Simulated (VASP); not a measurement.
Set up this calculation in VASP 6.6.1, as the native input.

```yaml
Task: single point
Functional: HSE06
Potentials_or_basis: VASP PAW PBE potentials, release 64 (Ga_d, N)
Cutoff: 520 eV
k_mesh: 6 × 6 × 1
Occupations: gaussian, width 0.04 eV
Spin: no spin polarisation
Dipole_correction: yes
Grid_for_exact_exchange_PRECFOCK: Normal
Further_INCAR_settings: ALGO = Normal; EDIFF = 1e-06; NBANDS = 16
Share_of_exact_exchange: 0.25
Screening_parameter: 0.2079 1/Å
```

System: GaN, a slab with vacuum.

```
Ga N
1.0
     3.20967    0.00000    0.00000
    -1.60484    2.77966    0.00000
     0.00000    0.00000   21.56000
Ga N
1 1
Direct
  0.33333 0.66667 0.64718
  0.00000 0.00000 0.64841
```

These files were run (other wordings do the same):

POSCAR

```
GaN
1.0
    3.2096704761      0.0000000000      0.0000000000
   -1.6048352381      2.7796561701      0.0000000000
    0.0000000000      0.0000000000     21.5600000000
Ga N
1 1
Direct
    0.3333333333      0.6666666667      0.6471801827
    0.0000000000      0.0000000000      0.6484114572
```

INCAR.step1

```
SYSTEM = GaN
PREC = Accurate
ENCUT = 520
EDIFF = 1E-5
ISMEAR = 0
SIGMA = 0.04
LREAL = .FALSE.
LASPH = .TRUE.
NELM = 120
ALGO = Normal
ISIF = 2
LWAVE = .TRUE.
LCHARG = .FALSE.
LDIPOL = .TRUE.
IDIPOL = 3
DIPOL = 0.5 0.5 0.648
GGA = PE
NBANDS = 16
GGA_COMPAT = .FALSE.
NELMDL = -8
```

INCAR.step2

```
SYSTEM = GaN
PREC = Accurate
ENCUT = 520
EDIFF = 1E-6
ISMEAR = 0
SIGMA = 0.04
LREAL = .FALSE.
LASPH = .TRUE.
NELM = 120
ALGO = Normal
ISIF = 2
LWAVE = .FALSE.
LCHARG = .FALSE.
LDIPOL = .TRUE.
IDIPOL = 3
DIPOL = 0.5 0.5 0.648
GGA = PE
LHFCALC = .TRUE.
HFSCREEN = 0.2079
PRECFOCK = Normal
ISTART = 1
NBANDS = 16
GGA_COMPAT = .FALSE.
```

KPOINTS

```
Automatic mesh
0
G
  6 6 1
  0 0 0
```

Potentials or basis: VASP PAW PBE potentials, release 64 (Ga_d, N).

Command:

```sh
$ cat potpaw_PBE.64/Ga_d/POTCAR potpaw_PBE.64/N/POTCAR > POTCAR
$ cp INCAR.step1 INCAR
$ mpirun -np 1 vasp_std > vasp.out
$ cp INCAR.step2 INCAR
$ mpirun -np 1 vasp_std > vasp.out
```

It gave:

```
Largest force          : 0.132 eV/Å
Band gap on the k mesh : 3.42 eV (least direct gap 3.68 eV)
```

Caveat: the PAW data sets were made with another functional, which shifts forces and pressure a little.

Run time: 55 min on 1 thread of Oxide Virtual Turin-like Processor, on a shared host, peak memory 0.39 GiB.
